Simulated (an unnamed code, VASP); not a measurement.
# One calculation of AlN, two programs

INCAR

```
SYSTEM = AlN
ALGO = Normal ; EDIFF = 1E-6
ENCUT = 520 ; GGA = PE
ISIF = 2 ; ISMEAR = 0
LASPH = .TRUE. ; LCHARG = .FALSE.
LREAL = .FALSE. ; LWAVE = .FALSE.
NBANDS = 26 ; NELM = 60
PREC = Accurate ; SIGMA = 0.1
```

Contents of KPOINTS:

```
k-points
0
G
  6 6 6
  0 0 0
```

File POSCAR:

```
AlN
1.0
   -2.5534199700      2.5534199700      2.5448905800
    2.5534199700     -2.5534199700      2.5448905800
    2.5534199700      2.5534199700     -2.5448905800
Al N
4 4
Direct
    0.3766555500      0.3298773600      0.2497284300
    0.0801489200      0.1269271200      0.7502715700
    0.6701226400      0.9198510800      0.0467782000
    0.8730728800      0.6233444500      0.9532218000
    0.0798773600      0.3301489200      0.4532218000
    0.8769271200      0.6266555500      0.5467782000
    0.3733444500      0.9201226400      0.2502715700
    0.6698510800      0.1230728800      0.7497284300
```

Input for the unnamed code:

```yaml
crystal:
  lattice:
    - [-2.55341997, 2.55341997, 2.54489058]
    - [2.55341997, -2.55341997, 2.54489058]
    - [2.55341997, 2.55341997, -2.54489058]
  atoms:
    - { symbol: Al, position: [0.37665555, 0.32987736, 0.24972843] }
    - { symbol: Al, position: [0.08014892, 0.12692712, 0.75027157] }
    - { symbol: Al, position: [0.67012264, 0.91985108, 0.0467782] }
    - { symbol: Al, position: [0.87307288, 0.62334445, 0.9532218] }
    - { symbol: "N", position: [0.07987736, 0.33014892, 0.4532218] }
    - { symbol: "N", position: [0.87692712, 0.62665555, 0.5467782] }
    - { symbol: "N", position: [0.37334445, 0.92012264, 0.25027157] }
    - { symbol: "N", position: [0.66985108, 0.12307288, 0.74972843] }
basis:
  ecutwfc: 420
kpoints:
  mp_grid: { grid: [6, 6, 6] }
hamiltonian:
  xc: pbe
scf:
  occupations: { method: gaussian, width: 0.1 }
  lower_state_search: "off"
output:
  forces: true
  stress: true
  eigenvalues: true
```

Alike in both runs: task single point; functional PBE; k mesh 6 × 6 × 6; occupations gaussian, width 0.1 eV; no spin polarisation.

|  | VASP | unnamed code |
| --- | --- | --- |
| version | VASP 6.6.1 | unnamed code |
| potentials or method | VASP PAW PBE potentials, release 64 (Al, N) | scalar-relativistic, plane waves, PAW |
| plane-wave cutoff (eV) | 520 | 420 |
| valence electrons in the cell | 32 | 32 |

The unnamed code gave:

| Item | Value |
| --- | --- |
| gap on the k mesh at the Fermi level (eV) | none |
| rms of the force components (eV/Å) | 5.435 |

**Question.** What did VASP give for the same quantities?

**Answer.** gap on the k mesh at the Fermi level (eV): none; rms of the force components (eV/Å): 5.439.

Atom by atom the forces differ by 0.014 eV/Å (rms over components). A gap of «none» marks a metal or a gap that the smearing closes. With one functional, cell and mesh, what is left measures potentials, basis and numerics.

Time and hardware:

- unnamed code: 4.2 s of wall time on 1 thread of an Intel Xeon at 2.7 GHz, started by `dft run input.yaml --threads 1 --pin off --max-ram 2560MiB --backend cpu --events-out ev --progress --plain --runs-dir out`.

Each run was timed once on a host shared with other jobs, which can slow it. A run may also have computed things that aren't shown. The unnamed code was a development build.
